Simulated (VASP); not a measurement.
A run of VASP 6.6.1:

File INCAR:

```
SYSTEM = DyO
ALGO = Normal
EDIFF = 1E-6
ENCUT = 600
GGA = CA
GGA_COMPAT = .FALSE.
ISIF = 2
ISMEAR = 0
ISPIN = 2
LASPH = .TRUE.
LCHARG = .FALSE.
LDAU = .TRUE.
LDAUJ = 0 0
LDAUL = 3 -1
LDAUPRINT = 1
LDAUTYPE = 2
LDAUU = 1 0
LMAXMIX = 6
LORBIT = 11
LREAL = .FALSE.
LWAVE = .FALSE.
MAGMOM = 4.91 0.02
NBANDS = 24
NELM = 200
NUPDOWN = 4.5
PREC = Accurate
SIGMA = 0.05
```

The input KPOINTS:

```
k-points
0
G
  7 7 7
  0 0 0
```

The input POSCAR:

```
DyO
1.0
    2.7706558700      0.0000000000      0.0000000000
    0.0000000000      2.7706558700      0.0000000000
    0.0000000000      0.0000000000      2.7706558700
Dy O
1 1
Direct
    0.0000000000      0.0000000000      0.0000000000
    0.5000000000      0.5000000000      0.5000000000
```

Potentials or basis: VASP PAW PBE potentials, release 64 (Dy, O).

The run is started by

```sh
$ cat potpaw_PBE.64/Dy/POTCAR potpaw_PBE.64/O/POTCAR > POTCAR
$ mpirun -np 1 vasp_std > vasp.out
```

Hardware: 1 thread of Intel(R) Xeon(R) Processor (Emerald Rapids), on a shared host.

Task: How long does it take, and how much memory?

Result: It took 25 s on 1 thread of Intel(R) Xeon(R) Processor (Emerald Rapids) (shared host), peak memory 0.16 GiB. Counts: scf iterations 17, k points 20.
